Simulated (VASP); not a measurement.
# N in VASP: further runs

Runs on N. Level: r2SCAN. Tasks: single point.

All numbers are computed with VASP 6.6.1; they aren't measurements. Logs are shortened: lines on timing, memory, paths and dates and some standing lists are left out, and cuts for length are marked.

**1. The cell of the first run**

Symmetry: P-3m1, No. 164, trigonal system. The conventional cell has a = 3.629 Å, b = 3.629 Å, c = 5.890 Å, α = 90.00°, β = 90.00°, γ = 120.00°. Within 4.6 Å of N (site symmetry 3m) lie 12 N at 3.53 to 3.70 Å.

**2. Single point, r2SCAN, collinear spin, ferromagnetic start (atom 1 (N) moved by (+0.000, -0.100) A along y and z)**

File POSCAR:

```
N
1.0
    3.6290016496      0.0000000000      0.0000000000
   -1.8145008248      3.1428076190      0.0000000000
    0.0000000000      0.0000000000      5.8900000000
N
2
Direct
    0.3333333333      0.6666666667      0.2330220713
    0.6666666667      0.3333333333      0.7500000000
```

File INCAR.step1:

```
  ALGO = Normal
  EDIFF = 1E-4
  ENCUT = 520
  GGA = PE
  ISMEAR = 0
  ISPIN = 2
  LASPH = True
  LCHARG = False
  LREAL = False
  LWAVE = True
  MAGMOM = 3.2 3.2
  NBANDS = 16
  NELM = 150
  PREC = Accurate
  SIGMA = 0.05
```

File INCAR.step2:

```
  ALGO = Normal
  EDIFF = 1E-6
  ENCUT = 520
  ISIF = 2
  ISMEAR = 0
  ISPIN = 2
  ISTART = 1
  LASPH = True
  LCHARG = True
  LELF = True
  LMIXTAU = True
  LORBIT = 11
  LREAL = False
  LVHAR = True
  LWAVE = False
  MAGMOM = 3.2 3.2
  METAGGA = R2SCAN
  NBANDS = 16
  NELM = 150
  PREC = Accurate
  SIGMA = 0.05
```

File KPOINTS:

```
k-points
0
Gamma
  6 6 4
```

Potentials or basis: VASP PAW PBE potentials, release 64 (N).

Started as:

```console
$ cat potpaw_PBE.64/N/POTCAR > POTCAR
$ cp INCAR.step1 INCAR
$ mpirun -np 1 vasp_std > vasp.out
$ cp INCAR.step2 INCAR
$ mpirun -np 1 vasp_std > vasp.out
```

OUTCAR:

```text
EDIFF = 1E-6
   ENCUT = 520
   ISIF = 2
   ISMEAR = 0
   ISPIN = 2
   ISTART = 1
   LASPH = True
   LORBIT = 11
   LREAL = False
   METAGGA = R2SCAN
   NELM = 150
   PREC = Accurate

 ion  position               nearest neighbor table
   1  0.333  0.667  0.233-
   2  0.667  0.333  0.750-

  LATTYP: Found a hexagonal cell.
 ALAT       =     3.6290016496
 C/A-ratio  =     1.6230359114

  Lattice vectors:

 A1 = (   3.6290016496,   0.0000000000,   0.0000000000)
 A2 = (  -1.8145008248,   3.1428076190,   0.0000000000)
 A3 = (   0.0000000000,   0.0000000000,   5.8900000000)

Analysis of symmetry for initial positions (statically):
=====================================================================
 Subroutine PRICEL returns:
 Original cell was already a primitive cell.

 Routine SETGRP: Setting up the symmetry group for a
 hexagonal supercell.

 Subroutine GETGRP returns: Found 12 space group operations
 (whereof  6 operations were pure point group operations)
 out of a pool of 24 trial point group operations.

The static configuration has the point symmetry C_3v.
 The point group associated with its full space group is D_3d.

Analysis of symmetry for dynamics (positions and initial velocities):
=====================================================================
 Subroutine PRICEL returns:
 Original cell was already a primitive cell.

 Routine SETGRP: Setting up the symmetry group for a
 hexagonal supercell.

 Subroutine GETGRP returns: Found 12 space group operations
 (whereof  6 operations were pure point group operations)
 out of a pool of 24 trial point group operations.

The dynamic configuration has the point symmetry C_3v.
 The point group associated with its full space group is D_3d.

Analysis of structural, dynamic, and magnetic symmetry:
=====================================================================
 Subroutine PRICEL returns:
 Original cell was already a primitive cell.

 Routine SETGRP: Setting up the symmetry group for a
 hexagonal supercell.

 Subroutine GETGRP returns: Found 12 space group operations
 (whereof  6 operations were pure point group operations)
 out of a pool of 24 trial point group operations.

The overall configuration has the point symmetry C_3v.
 The point group associated with its full space group is D_3d.

 Subroutine INISYM returns: Found 12 space group operations
 (whereof  6 operations are pure point group operations),
 and found     1 'primitive' translations

----------------------------------------------------------------------------------------

                                     Primitive cell

  volume of cell :      67.1769

  direct lattice vectors                    reciprocal lattice vectors
     3.629001650  0.000000000  0.000000000     0.275557880  0.159093416  0.000000000
    -1.814500825  3.142807619  0.000000000     0.000000000  0.318186832  0.000000000
     0.000000000  0.000000000  5.890000000     0.000000000  0.000000000  0.169779287

  length of vectors
     3.629001650  3.629001650  5.890000000     0.318186832  0.318186832  0.169779287

  position of ions in fractional coordinates (direct lattice)
     0.333333333  0.666666667  0.233022071
     0.666666667  0.333333333  0.750000000

  ion indices of the primitive-cell ions
   primitive index   ion index
                 1           1
                 2           2

----------------------------------------------------------------------------------------

 KPOINTS: k-points

Automatic generation of k-mesh.
 Grid dimensions read from file:
 generate k-points for:    6    6    4

 Generating k-lattice:

  Cartesian coordinates                     Fractional coordinates (reciprocal lattice)
     0.045926313  0.026515569  0.000000000     0.166666667  0.000000000  0.000000000
     0.000000000  0.053031139  0.000000000     0.000000000  0.166666667  0.000000000
     0.000000000  0.000000000  0.042444822     0.000000000  0.000000000  0.250000000

  Length of vectors
     0.053031139  0.053031139  0.042444822

  Shift w.r.t. Gamma in fractional coordinates (k-lattice)
     0.000000000  0.000000000  0.000000000

 Subroutine IBZKPT returns following result:
 ===========================================

 Found     24 irreducible k-points:

 Following reciprocal coordinates:
            Coordinates               Weight
  0.000000  0.000000  0.000000      1.000000
  0.166667  0.000000  0.000000      6.000000
  0.333333  0.000000  0.000000      6.000000
  0.500000  0.000000  0.000000      3.000000
  0.166667  0.166667  0.000000      6.000000
  0.333333  0.166667  0.000000     12.000000
[... 16 lines left out ...]
  0.333333  0.166667  0.500000     12.000000
  0.333333  0.333333  0.500000      2.000000
   k-points           NKPTS =     24   k-points in BZ     NKDIM =     24   number of bands    NBANDS=     16
   number of dos      NEDOS =    301   number of ions     NIONS =      2
   total plane-waves  NPLWV =  37632
   dimension x,y,z NGX =    28 NGY =   28 NGZ =   48
   dimension x,y,z NGXF=    56 NGYF=   56 NGZF=   96
   ions per type =               2
   NGX,Y,Z   is equivalent  to a cutoff of  12.83, 12.83, 13.55 a.u.
   NGXF,Y,Z  is equivalent  to a cutoff of  25.65, 25.65, 27.10 a.u.
 SYSTEM =  unknown system
   PREC   = accura    normal or accurate (medium, high low for compatibility)
   ISTART =      1    job   : 0-new  1-cont  2-samecut
   ICHARG =      0    charge: 1-file 2-atom 10-const
   ISPIN  =      2    spin polarized calculation?
   LNONCOLLINEAR =      F non collinear calculations
   LSORBIT =      F    spin-orbit coupling
   LASPH  =      T    aspherical Exc in radial PAW
   ENCUT  =  520.0 eV  38.22 Ry    6.18 a.u.   6.75  6.75 10.95*2*pi/ulx,y,z
   NELM   =    150;   NELMIN=  2; NELMDL=  0     # of ELM steps
   EDIFF  = 0.1E-05   stopping-criterion for ELM
   LREAL  =      F    real-space projection
   EDIFFG = 0.1E-04   stopping-criterion for IOM
   NSW    =      0    number of steps for IOM
   IBRION =     -1    ionic relax: 0-MD 1-quasi-New 2-CG
   NFREE  =      0    steps in history (QN), initial steepest desc. (CG)
   ISIF   =      2    stress and relaxation
   ISYM   =      2    0-nonsym 1-usesym 2-fastsym
   POTIM  = 0.5000    time-step for ionic-motion
   TEBEG  =    0.0;   TEEND  =   0.0 temperature during run
   PSTRESS=    0.0 pullay stress
   NELECT =      10.0000    total number of electrons
   NUPDOWN=      -1.0000    fix difference up-down
   EMIN   =  10.00;   EMAX   =-10.00  energy-range for DOS
   EFERMI =   0.00;   METHOD = LEGACY
   ISMEAR =     0;   SIGMA  =   0.05  broadening in eV -4-tet -1-fermi 0-gaus
   EFERMI_NEDOS =   21; number of points for ismear=-14 and -15
   IALGO  =     38    algorithm
   IMIX   =      4    mixing-type and parameters
     AMIX     =   0.40;   BMIX     =  1.00
     AMIX_MAG =   1.60;   BMIX_MAG =  1.00
  volume/ion in A,a.u.               =      33.59       226.67
  Fermi-wavevector in a.u.,A,eV,Ry     =   0.867630  1.639584 10.242227  0.752782
  Thomas-Fermi vector in A             =   1.986192
   LORBIT       =     11    0 simple, 1 ext, 2 COOP (PROOUT), +10 PAW based schemes
   METAGGA = R2SCAN    functional components
   LHFCALC =     F    Hartree Fock is set to
   AEXX    =    0.0000 exact exchange contribution
   IVDW    =     0    specifies the selected vdW correction
   LEPSILON=     F    determine dielectric tensor
   LRPA    =     F    only Hartree local field effects (RPA)
 spin polarized calculation
 Gauss-broadening in eV      SIGMA  =   0.05
  energy-cutoff  :      520.00
  volume of cell :       67.18
 maximum number of plane-waves:      1834
 NGX is ok and might be reduce to    28

 number of electron      10.0000000 magnetization       6.0000001

 Free energy of the ion-electron system (eV)
  ---------------------------------------------------
  ext. energy  EPLUGINS =         0.00000000
  ---------------------------------------------------
  free energy    TOTEN  =        -8.87293430 eV

  energy without entropy =       -8.87293430  energy(sigma->0) =       -8.87293430

 E-fermi :  -5.7299     XC(G=0):  -5.3200

 val. band max:       -6.0002472845   @ k =   0.0000   0.0000   0.0000
 cond. band min:      -2.0736159928   @ k =   0.0000   0.0000   0.0000
 fundamental gap:      3.9266312917
 Fermi energy:        -5.7298783753

 spin component 1

 k-point     1 :       0.0000    0.0000    0.0000
  band No.  band energies     occupation
      1     -19.2410      1.00000
      2     -18.9533      1.00000
      3      -7.2007      1.00000
      4      -6.1391      1.00000
      5      -6.1391      1.00000
      6      -6.0127      1.00000
[... 8 lines left out ...]
     15      14.4088      0.00000
     16      14.4088      0.00000

 k-point     2 :       0.1667    0.0000    0.0000
  band No.  band energies     occupation
      1     -19.1809      1.00000
      2     -18.9264      1.00000
      3      -7.0904      1.00000
      4      -6.3801      1.00000
      5      -6.2517      1.00000
      6      -6.2066      1.00000
[... 8 lines left out ...]
     15      13.1547      0.00000
     16      14.4942      0.00000

 k-point     3 :       0.3333    0.0000    0.0000
  band No.  band energies     occupation
      1     -19.0473      1.00000
      2     -18.8817      1.00000
      3      -6.8707      1.00000
      4      -6.8192      1.00000
      5      -6.6486      1.00000
      6      -6.3277      1.00000
[... 8 lines left out ...]
     15      13.2555      0.00000
     16      13.4516      0.00000
[... 362 lines left out ...]
 k-point    23 :       0.3333    0.1667    0.5000
  band No.  band energies     occupation
      1     -18.9283      1.00000
      2     -18.9095      1.00000
      3      -7.0291      1.00000
      4      -7.0098      1.00000
      5      -6.4780      1.00000
      6      -6.4298      1.00000
[... 8 lines left out ...]
     15      12.9647      0.00000
     16      13.1313      0.00000

 k-point    24 :       0.3333    0.3333    0.5000
  band No.  band energies     occupation
      1     -18.8956      1.00000
      2     -18.8956      1.00000
      3      -6.9193      1.00000
      4      -6.9193      1.00000
      5      -6.7305      1.00000
      6      -6.6565      1.00000
[... 8 lines left out ...]
     15      13.2354      0.00000
     16      13.5901      0.00000
 Fermi energy:        -5.7298783753

 spin component 2

 k-point     1 :       0.0000    0.0000    0.0000
  band No.  band energies     occupation
      1     -13.2825      1.00000
      2     -12.7783      1.00000
      3      -2.0736      0.00000
      4      -0.0727      0.00000
      5      -0.0727      0.00000
      6       0.1360      0.00000
[... 8 lines left out ...]
     15      17.0722      0.00000
     16      17.0730      0.00000

 k-point     2 :       0.1667    0.0000    0.0000
  band No.  band energies     occupation
      1     -13.1798      1.00000
      2     -12.7315      1.00000
      3      -1.8758      0.00000
      4      -0.5747      0.00000
      5      -0.3602      0.00000
      6      -0.2008      0.00000
[... 8 lines left out ...]
     15      15.8051      0.00000
     16      16.9622      0.00000

 k-point     3 :       0.3333    0.0000    0.0000
  band No.  band energies     occupation
      1     -12.9462      1.00000
      2     -12.6526      1.00000
      3      -1.5013      0.00000
      4      -1.3746      0.00000
      5      -1.0709      0.00000
      6      -0.4196      0.00000
[... 8 lines left out ...]
     15      15.6797      0.00000
     16      16.4508      0.00000
[... 362 lines left out ...]
 k-point    23 :       0.3333    0.1667    0.5000
  band No.  band energies     occupation
      1     -12.7325      1.00000
      2     -12.7029      1.00000
      3      -1.7542      0.00000
      4      -1.7190      0.00000
      5      -0.7279      0.00000
      6      -0.6479      0.00000
[... 8 lines left out ...]
     15      15.4881      0.00000
     16      15.6553      0.00000

 k-point    24 :       0.3333    0.3333    0.5000
  band No.  band energies     occupation
      1     -12.6754      1.00000
      2     -12.6754      1.00000
      3      -1.5388      0.00000
      4      -1.5388      0.00000
      5      -1.2239      0.00000
      6      -1.0994      0.00000
[... 8 lines left out ...]
     15      15.7145      0.00000
     16      16.0772      0.00000

------------------------ aborting loop because EDIFF is reached ----------------------------------------

  FORCE on cell =-STRESS in cart. coord.  units (eV):
  Direction    XX          YY          ZZ          XY          YZ          ZX
  --------------------------------------------------------------------------------------
  -------------------------------------------------------------------------------------
  Total        0.0678757      0.0678757      0.0814217     -0.0000000      0.0000000      0.0000000
  in kB        1.6188428      1.6188428      1.9419162     -0.0000000      0.0000000      0.0000000
  external PRESSURE =       1.7265339 kB  Pullay stress =       0.0000000 kB

 VOLUME and BASIS-vectors are now :
 -----------------------------------------------------------------------------
  energy-cutoff  :      520.00
  volume of cell :       67.18
      direct lattice vectors                 reciprocal lattice vectors
     3.629001650  0.000000000  0.000000000     0.275557880  0.159093416  0.000000000
    -1.814500825  3.142807619  0.000000000     0.000000000  0.318186832  0.000000000
     0.000000000  0.000000000  5.890000000     0.000000000  0.000000000  0.169779287

 POSITION                                       TOTAL-FORCE (eV/Angst)
 -----------------------------------------------------------------------------------
     -0.00000      2.09521      1.37250        -0.000000      0.000000      0.023066
      1.81450      1.04760      4.41750         0.000000      0.000000     -0.023066
 -----------------------------------------------------------------------------------
    total drift:                               -0.000000      0.000000     -0.000008

  FREE ENERGIE OF THE ION-ELECTRON SYSTEM (eV)
  ---------------------------------------------------
  free  energy   TOTEN  =        -8.8729342988 eV

  energy  without entropy=       -8.8729342988  energy(sigma->0) =       -8.87293430

 total charge

# of ion       s       p       d       tot
------------------------------------------
    1        1.359   1.940   0.000   3.299
    2        1.359   1.940   0.000   3.299
--------------------------------------------------
tot          2.718   3.880   0.000   6.598

 magnetization (x)

# of ion       s       p       d       tot
------------------------------------------
    1        0.050   1.940   0.000   1.990
    2        0.050   1.940   0.000   1.990
--------------------------------------------------
tot          0.101   3.880   0.000   3.981
```

It took 4.8 min on 1 thread of AMD EPYC 7R13, shared host; peak memory 0.23 GiB.

Results:

```
Free energy                                           : -8.8729 eV
Pressure                                              : 0.2 GPa
Largest force                                         : 0.023 eV/Å
Band gap on the k mesh                                : 3.93 eV
Net moment                                            : 6.00 μB per cell
Site moments                                          : N +1.99 μB
Valence electrons inside the program's atomic spheres : N 3.30
```

Forces in eV/Å, atoms in the order of the input:
```
N    0.000  0.000  0.023
N    0.000  0.000 -0.023
```

Caveat: the cell differs from its parent crystal (atom 1 (N) moved by (+0.000, -0.100) A along y and z); the nearest neighbours stand farther apart than a usual bond; the PAW data sets were made with another functional, which shifts forces and pressure a little.

[end of part 1 of 2]
